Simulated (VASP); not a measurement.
Wanted: the native input for a VASP 6.6.1 run.

```yaml
Task: single point
Functional: PBE
Potentials_or_basis: VASP PAW PBE potentials, release 64 (Mg, O)
Cutoff: 520 eV
k_mesh: 6 × 6 × 1
Occupations: gaussian, width 0.1 eV
Spin: no spin polarisation
Dipole_correction: yes
Further_INCAR_settings: LREAL = Auto; ALGO = Normal; EDIFF = 1e-07; NBANDS = 33
```

The structure of Mg16O lies in POSCAR:

```
Mg16O
1.0
    6.4201385705      0.0000000000      0.0000000000
   -3.2100692852      5.5600030979      0.0000000000
    0.0000000000      0.0000000000     24.7147783802
Mg O
16 1
Direct
    0.3333333333      0.1666666667      0.1618464847
    0.3333333333      0.6666666667      0.1618464847
    0.8333333333      0.1666666667      0.1618464847
    0.8333333333      0.6666666667      0.1618464847
    0.1666666667      0.3333333333      0.2657906286
    0.1666666667      0.8333333333      0.2657906286
    0.6666666667      0.3333333333      0.2657906286
    0.6666666667      0.8333333333      0.2657906286
    0.3333333333      0.1666666667      0.3682830748
    0.3333333333      0.6666666667      0.3682830748
    0.8333333333      0.1666666667      0.3682830748
    0.8333333333      0.6666666667      0.3682830748
    0.1666666667      0.3333333333      0.4739989249
    0.1666666667      0.8333333333      0.4739989249
    0.6666666667      0.3333333333      0.4739989249
    0.6666666667      0.8333333333      0.4739989249
    0.4444444444      0.0555555556      0.5290267296
```

One way to write it, as run:

INCAR

```
SYSTEM = Mg16O
PREC = Accurate
ENCUT = 520
EDIFF = 1E-7
ISMEAR = 0
SIGMA = 0.1
LREAL = Auto
LASPH = .TRUE.
NELM = 60
ALGO = Normal
ISIF = 2
LWAVE = .FALSE.
LCHARG = .FALSE.
LDIPOL = .TRUE.
IDIPOL = 3
DIPOL = 0.5 0.5 0.330
GGA = PE
NBANDS = 33
```

KPOINTS

```
Automatic mesh
0
G
  6 6 1
  0 0 0
```

Potentials or basis: VASP PAW PBE potentials, release 64 (Mg, O).

The run is started by

```console
$ cat potpaw_PBE.64/Mg/POTCAR potpaw_PBE.64/O/POTCAR > POTCAR
$ mpirun -np 1 vasp_std > vasp.out
```

It gave:

```json
{"Largest force": "2.840 eV/Å", "Band gap on the k mesh": "zero (bands 19 and 20 overlap by 1.17 eV)"}
```

It took 9.1 min on 1 thread of AMD EPYC 9R45 96-Core Processor (Zen 5) (shared host), peak memory 0.9 GiB.
